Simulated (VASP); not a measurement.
# Rh (P6_3/mmc) in VASP: a series of runs, part 2 of 2

VASP 6.6.1. Earlier steps stand in the parts before.

## Step 3: Single point, r2SCAN (strain -0.080 along x and y, -0.040 along z)

POSCAR

```
Rh
1.0
    2.4873517302      0.0000000000      0.0000000000
   -1.2436758651      2.1541097865      0.0000000000
    0.0000000000      0.0000000000      4.1746725299
Rh
2
Direct
    0.6666666667      0.3333333333      0.7500000000
    0.3333333333      0.6666666667      0.2500000000
```

INCAR.step1

```
SYSTEM = Rh
ALGO     = Normal         ! electronic algorithm
EDIFF    = 1E-4           ! SCF threshold, eV
ENCUT    = 520            ! plane-wave cutoff, eV
GGA      = PE             ! functional
ISMEAR   = 0              ! smearing method
LASPH    = .True.         ! aspherical terms in the spheres
LCHARG   = .False.        ! write CHGCAR
LREAL    = .False.        ! projectors in reciprocal space
LWAVE    = .True.         ! write WAVECAR
NBANDS   = 22             ! bands
NELM     = 80             ! most SCF steps
PREC     = Accurate       ! precision mode
SIGMA    = 0.15           ! smearing width, eV
```

INCAR.step2

```
SYSTEM = Rh
ALGO     = Normal         ! electronic algorithm
EDIFF    = 1E-6           ! SCF threshold, eV
ENCUT    = 520            ! plane-wave cutoff, eV
ISIF     = 2              ! what is computed and relaxed
ISMEAR   = 0              ! smearing method
ISTART   = 1            
LASPH    = .True.         ! aspherical terms in the spheres
LCHARG   = .False.        ! write CHGCAR
LMIXTAU  = .True.       
LREAL    = .False.        ! projectors in reciprocal space
LWAVE    = .False.        ! write WAVECAR
METAGGA  = R2SCAN         ! meta-GGA
NBANDS   = 22             ! bands
NELM     = 80             ! most SCF steps
PREC     = Accurate       ! precision mode
SIGMA    = 0.15           ! smearing width, eV
```

KPOINTS

```
k-points
0
Gamma
  24 24 14
  0 0 0
```

Potentials or basis: VASP PAW PBE potentials, release 64 (Rh_pv).

Run with:

```bash
$ cat potpaw_PBE.64/Rh_pv/POTCAR > POTCAR
$ cp INCAR.step1 INCAR
$ mpirun -np 1 vasp_std > vasp.out
$ cp INCAR.step2 INCAR
$ mpirun -np 1 vasp_std > vasp.out
```

OUTCAR:

```text
SYSTEM = Rh
   EDIFF = 1E-6
   ENCUT = 520
   ISIF = 2
   ISMEAR = 0
   ISTART = 1
   LASPH = .True.
   LREAL = .False.
   METAGGA = R2SCAN
   NELM = 80
   PREC = Accurate

 ion  position               nearest neighbor table
   1  0.667  0.333  0.750-   2 2.53   2 2.53   2 2.53   2 2.53   2 2.53   2 2.53
   2  0.333  0.667  0.250-   1 2.53   1 2.53   1 2.53   1 2.53   1 2.53   1 2.53

  LATTYP: Found a hexagonal cell.
 ALAT       =     2.4873517302
 C/A-ratio  =     1.6783603538

  Lattice vectors:

 A1 = (   2.4873517302,   0.0000000000,   0.0000000000)
 A2 = (  -1.2436758651,   2.1541097865,   0.0000000000)
 A3 = (   0.0000000000,   0.0000000000,   4.1746725299)

Analysis of symmetry for initial positions (statically):
=====================================================================
 Subroutine PRICEL returns:
 Original cell was already a primitive cell.

 Routine SETGRP: Setting up the symmetry group for a
 hexagonal supercell.

 Subroutine GETGRP returns: Found 24 space group operations
 (whereof 12 operations were pure point group operations)
 out of a pool of 24 trial point group operations.

The static configuration has the point symmetry D_3d.
 The point group associated with its full space group is D_6h.

Analysis of symmetry for dynamics (positions and initial velocities):
=====================================================================
 Subroutine PRICEL returns:
 Original cell was already a primitive cell.

 Routine SETGRP: Setting up the symmetry group for a
 hexagonal supercell.

 Subroutine GETGRP returns: Found 24 space group operations
 (whereof 12 operations were pure point group operations)
 out of a pool of 24 trial point group operations.

The dynamic configuration has the point symmetry D_3d.
 The point group associated with its full space group is D_6h.

 Subroutine INISYM returns: Found 24 space group operations
 (whereof 12 operations are pure point group operations),
 and found     1 'primitive' translations

----------------------------------------------------------------------------------------

                                     Primitive cell

  volume of cell :      22.3680

  direct lattice vectors                    reciprocal lattice vectors
     2.487351730  0.000000000  0.000000000     0.402034014  0.232114446  0.000000000
    -1.243675865  2.154109786  0.000000000     0.000000000  0.464228892  0.000000000
     0.000000000  0.000000000  4.174672530     0.000000000  0.000000000  0.239539747

  length of vectors
     2.487351730  2.487351730  4.174672530     0.464228892  0.464228892  0.239539747

  position of ions in fractional coordinates (direct lattice)
     0.666666667  0.333333333  0.750000000
     0.333333333  0.666666667  0.250000000

  ion indices of the primitive-cell ions
   primitive index   ion index
                 1           1
                 2           2

----------------------------------------------------------------------------------------

 KPOINTS: k-points

Automatic generation of k-mesh.
 Grid dimensions read from file:
 generate k-points for:   24   24   14

 Generating k-lattice:

  Cartesian coordinates                     Fractional coordinates (reciprocal lattice)
     0.016751417  0.009671435  0.000000000     0.041666667 -0.000000000  0.000000000
     0.000000000  0.019342871  0.000000000     0.000000000  0.041666667  0.000000000
     0.000000000  0.000000000  0.017109982     0.000000000  0.000000000  0.071428571

  Length of vectors
     0.019342871  0.019342871  0.017109982

  Shift w.r.t. Gamma in fractional coordinates (k-lattice)
     0.000000000  0.000000000  0.000000000

 Subroutine IBZKPT returns following result:
 ===========================================

 Found    488 irreducible k-points:

 Following reciprocal coordinates:
            Coordinates               Weight
  0.000000  0.000000  0.000000      1.000000
  0.041667 -0.000000  0.000000      6.000000
  0.083333  0.000000  0.000000      6.000000
  0.125000  0.000000  0.000000      6.000000
  0.166667  0.000000  0.000000      6.000000
  0.208333  0.000000  0.000000      6.000000
[... 16 lines left out ...]
  0.416667  0.041667  0.000000     12.000000
  0.458333  0.041667  0.000000     12.000000
 [... further k-points ...]
   k-points           NKPTS =    488   k-points in BZ     NKDIM =    488   number of bands    NBANDS=     22
   number of dos      NEDOS =    301   number of ions     NIONS =      2
   total plane-waves  NPLWV =  10368
   dimension x,y,z NGX =    18 NGY =   18 NGZ =   32
   dimension x,y,z NGXF=    36 NGYF=   36 NGZF=   64
   ions per type =               2
   NGX,Y,Z   is equivalent  to a cutoff of  12.03, 12.03, 12.74 a.u.
   NGXF,Y,Z  is equivalent  to a cutoff of  24.06, 24.06, 25.49 a.u.
 SYSTEM =  Rh
   PREC   = accura    normal or accurate (medium, high low for compatibility)
   ISTART =      1    job   : 0-new  1-cont  2-samecut
   ICHARG =      0    charge: 1-file 2-atom 10-const
   ISPIN  =      1    spin polarized calculation?
   LNONCOLLINEAR =      F non collinear calculations
   LSORBIT =      F    spin-orbit coupling
   LASPH  =      T    aspherical Exc in radial PAW
   ENCUT  =  520.0 eV  38.22 Ry    6.18 a.u.   4.62  4.62  7.76*2*pi/ulx,y,z
   NELM   =     80;   NELMIN=  2; NELMDL=  0     # of ELM steps
   EDIFF  = 0.1E-05   stopping-criterion for ELM
   LREAL  =      F    real-space projection
   EDIFFG = 0.1E-04   stopping-criterion for IOM
   NSW    =      0    number of steps for IOM
   IBRION =     -1    ionic relax: 0-MD 1-quasi-New 2-CG
   NFREE  =      0    steps in history (QN), initial steepest desc. (CG)
   ISIF   =      2    stress and relaxation
   ISYM   =      2    0-nonsym 1-usesym 2-fastsym
   POTIM  = 0.5000    time-step for ionic-motion
   TEBEG  =    0.0;   TEEND  =   0.0 temperature during run
   PSTRESS=    0.0 pullay stress
   NELECT =      30.0000    total number of electrons
   NUPDOWN=      -1.0000    fix difference up-down
   EMIN   =  10.00;   EMAX   =-10.00  energy-range for DOS
   EFERMI =   0.00;   METHOD = LEGACY
   ISMEAR =     0;   SIGMA  =   0.15  broadening in eV -4-tet -1-fermi 0-gaus
   EFERMI_NEDOS =   21; number of points for ismear=-14 and -15
   IALGO  =     38    algorithm
   IMIX   =      4    mixing-type and parameters
     AMIX     =   0.40;   BMIX     =  1.00
     AMIX_MAG =   1.60;   BMIX_MAG =  1.00
  volume/ion in A,a.u.               =      11.18        75.47
  Fermi-wavevector in a.u.,A,eV,Ry     =   1.805397  3.411706 44.347633  3.259459
  Thomas-Fermi vector in A             =   2.865103
   LORBIT       =      0    0 simple, 1 ext, 2 COOP (PROOUT), +10 PAW based schemes
   METAGGA = R2SCAN    functional components
   LHFCALC =     F    Hartree Fock is set to
   AEXX    =    0.0000 exact exchange contribution
   IVDW    =     0    specifies the selected vdW correction
   LEPSILON=     F    determine dielectric tensor
   LRPA    =     F    only Hartree local field effects (RPA)
 non-spin polarized calculation
 Gauss-broadening in eV      SIGMA  =   0.15
  energy-cutoff  :      520.00
  volume of cell :       22.37
 maximum number of plane-waves:       620
   NGX =  9   NGY =  9   NGZ = 15

 number of electron      30.0000003 magnetization

 Free energy of the ion-electron system (eV)
  ---------------------------------------------------
  ext. energy  EPLUGINS =         0.00000000
  ---------------------------------------------------
  free energy    TOTEN  =       -46.80979954 eV

  energy without entropy =      -46.78538918  energy(sigma->0) =      -46.79759436

 E-fermi :  16.0530     XC(G=0): -16.7941

 val. band max:       16.0515562577   @ k =   0.3750   0.2500   0.0000
 cond. band min:      16.0562909898   @ k =   0.3750   0.2083   0.0714
 fundamental gap:      0.0047347321
 Fermi energy:        16.0529553992

 k-point     1 :       0.0000    0.0000    0.0000
  band No.  band energies     occupation
      1     -33.6855      2.00000
      2     -32.3425      2.00000
      3     -32.3425      2.00000
      4     -32.2127      2.00000
      5     -32.1640      2.00000
      6     -32.1640      2.00000
[... 14 lines left out ...]
     21      33.2325      0.00000
     22      33.2340      0.00000
[... 552 lines left out ...]
  band No.  band energies     occupation
      1     -33.6513      2.00000
      2     -33.4271      2.00000
      3     -33.0032      2.00000
      4     -32.7256      2.00000
      5     -32.5297      2.00000
      6     -32.4169      2.00000
[... 14 lines left out ...]
     21      31.4764      0.00000
     22      31.5091      0.00000

 [... further k-points ...]

------------------------ aborting loop because EDIFF is reached ----------------------------------------

  FORCE on cell =-STRESS in cart. coord.  units (eV):
  Direction    XX          YY          ZZ          XY          YZ          ZX
  --------------------------------------------------------------------------------------
  -------------------------------------------------------------------------------------
  Total       15.2281488     15.2281488     12.1561066      0.0000000     -0.0000000      0.0000000
  in kB     1090.7626158   1090.7626158    870.7182168      0.0000000     -0.0000000      0.0000000
  external PRESSURE =    1017.4144828 kB  Pullay stress =       0.0000000 kB

 VOLUME and BASIS-vectors are now :
 -----------------------------------------------------------------------------
  energy-cutoff  :      520.00
  volume of cell :       22.37
      direct lattice vectors                 reciprocal lattice vectors
     2.487351730  0.000000000  0.000000000     0.402034014  0.232114446  0.000000000
    -1.243675865  2.154109786  0.000000000     0.000000000  0.464228892  0.000000000
     0.000000000  0.000000000  4.174672530     0.000000000  0.000000000  0.239539747

 POSITION                                       TOTAL-FORCE (eV/Angst)
 -----------------------------------------------------------------------------------
      1.24368      0.71804      3.13100        -0.000000     -0.000000      0.000000
     -0.00000      1.43607      1.04367         0.000000      0.000000      0.000000
 -----------------------------------------------------------------------------------
    total drift:                               -0.000000      0.000000     -0.000000

  FREE ENERGIE OF THE ION-ELECTRON SYSTEM (eV)
  ---------------------------------------------------
  free  energy   TOTEN  =       -46.8097995363 eV

  energy  without entropy=      -46.7853891825  energy(sigma->0) =      -46.79759436
```

It took 3.9 min on 1 thread of Intel Xeon 6975P-C (Granite Rapids), shared host; peak memory 0.28 GiB.

What came out:

| Property | Result |
| --- | --- |
| Free energy | -46.8098 eV |
| Pressure | 101.7 GPa |
| Band gap on the k mesh | zero (bands 15 and 16 overlap by 3.68 eV) |

Stress tensor (GPa, compression positive):
```
109.08   0.00   0.00
  0.00 109.08   0.00
  0.00   0.00  87.07
```

Caveat: the cell differs from its parent crystal (strain -0.080 along x and y, -0.040 along z); the stress differs along the axes, from 87 to 109 GPa; the PAW data sets were made with another functional, which shifts forces and pressure a little.

## Step 4: Single point, r2SCAN (strain -0.080 along x and y, +0.000 along z)

Edit POSCAR of step 3 so:

```diff
@@ -4,3 +4,3 @@
    -1.2436758651      2.1541097865      0.0000000000
-    0.0000000000      0.0000000000      4.1746725299
+    0.0000000000      0.0000000000      4.3486172186
 Rh
```

INCAR.step1

```
SYSTEM = Rh
ALGO     = Normal         ! electronic algorithm
EDIFF    = 1E-4           ! SCF threshold, eV
ENCUT    = 520            ! plane-wave cutoff, eV
GGA      = PE             ! functional
ISMEAR   = 0              ! smearing method
LASPH    = .TRUE.         ! aspherical terms in the spheres
LCHARG   = .FALSE.        ! write CHGCAR
LREAL    = .FALSE.        ! projectors in reciprocal space
LWAVE    = .TRUE.         ! write WAVECAR
NBANDS   = 22             ! bands
NELM     = 100            ! most SCF steps
PREC     = Accurate       ! precision mode
SIGMA    = 0.15           ! smearing width, eV
```

INCAR.step2

```
SYSTEM = Rh
ALGO     = Normal         ! electronic algorithm
EDIFF    = 1E-6           ! SCF threshold, eV
ENCUT    = 520            ! plane-wave cutoff, eV
ISIF     = 2              ! what is computed and relaxed
ISMEAR   = 0              ! smearing method
ISTART   = 1            
LASPH    = .TRUE.         ! aspherical terms in the spheres
LCHARG   = .FALSE.        ! write CHGCAR
LMIXTAU  = .TRUE.       
LREAL    = .FALSE.        ! projectors in reciprocal space
LWAVE    = .FALSE.        ! write WAVECAR
METAGGA  = R2SCAN         ! meta-GGA
NBANDS   = 22             ! bands
NELM     = 100            ! most SCF steps
PREC     = Accurate       ! precision mode
SIGMA    = 0.15           ! smearing width, eV
```

KPOINTS

```
k-points
0
G
  24 24 14
  0 0 0
```

Run with:

```bash
$ cat potpaw_PBE.64/Rh_pv/POTCAR > POTCAR
$ cp INCAR.step1 INCAR
$ mpirun -np 1 vasp_std > vasp.out
$ cp INCAR.step2 INCAR
$ mpirun -np 1 vasp_std > vasp.out
```

Wall time 4.4 min (1 thread of Intel Xeon 6975P-C (Granite Rapids), shared host); peak memory 0.29 GiB.

Results (log left out):

```yaml
Free_energy: -47.1969 eV
Pressure: 76.4 GPa
Band_gap_on_the_k_mesh: zero (bands 15 and 16 overlap by 3.67 eV)
```

Stress tensor (GPa, compression positive):
```
90.78  0.00  0.00
 0.00 90.78  0.00
 0.00  0.00 47.66
```

Levels at points of the mesh, in eV from the Fermi level:
| k point | band 12 | band 13 | band 14 | band 15 | band 16 | band 17 | band 18 | band 19 |
| --- | --- | --- | --- | --- | --- | --- | --- | --- |
| (0.00, 0.00, 0.00) | -3.47 | -3.47 | -1.80 | -1.80 | -0.07 | 0.32 | 0.32 | 9.81 |
| (0.50, 0.00, 0.00) | -3.16 | -2.32 | 0.63 | 1.20 | 1.47 | 4.16 | 6.81 | 12.01 |
| (0.00, 0.00, 0.50) | -3.98 | -3.98 | -3.98 | -0.42 | -0.42 | -0.42 | -0.42 | 15.56 |
| (0.50, 0.00, 0.50) | -1.86 | -0.32 | -0.32 | 1.35 | 1.35 | 3.44 | 3.44 | 12.03 |

Caveat: the cell differs from its parent crystal (strain -0.080 along x and y, +0.000 along z); the stress differs along the axes, from 48 to 91 GPa; the PAW data sets were made with another functional, which shifts forces and pressure a little.

## Step 5: Overview

| cell | gap on the mesh (eV) | pressure (GPa) |
| --- | --- | --- |
| a = 2.487, b = 2.487, c = 4.001 Å, angles 90.0, 90.0, 120.0°, 2 atoms | none | 135.1 |
| a = 2.487, b = 2.487, c = 4.175 Å, angles 90.0, 90.0, 120.0°, 2 atoms | none | 101.7 |
| a = 2.487, b = 2.487, c = 4.349 Å, angles 90.0, 90.0, 120.0°, 2 atoms | none | 76.4 |

Alike in all rows: task single point; level r2SCAN; potentials or basis VASP PAW PBE potentials, release 64 (Rh_pv); no spin polarisation; k mesh 24 × 24 × 14; cutoff (eV) 520; smearing gaussian 0.15 eV.

Caveats: the PAW data sets were made with another functional, which shifts forces and pressure a little; the stress differs along the axes, from 133 to 139 GPa (at least some runs); the stress differs along the axes, from 87 to 109 GPa (at least some runs); the stress differs along the axes, from 48 to 91 GPa (at least some runs).

Total energies depend on the potentials used, so only differences within one code and one set of settings carry meaning.
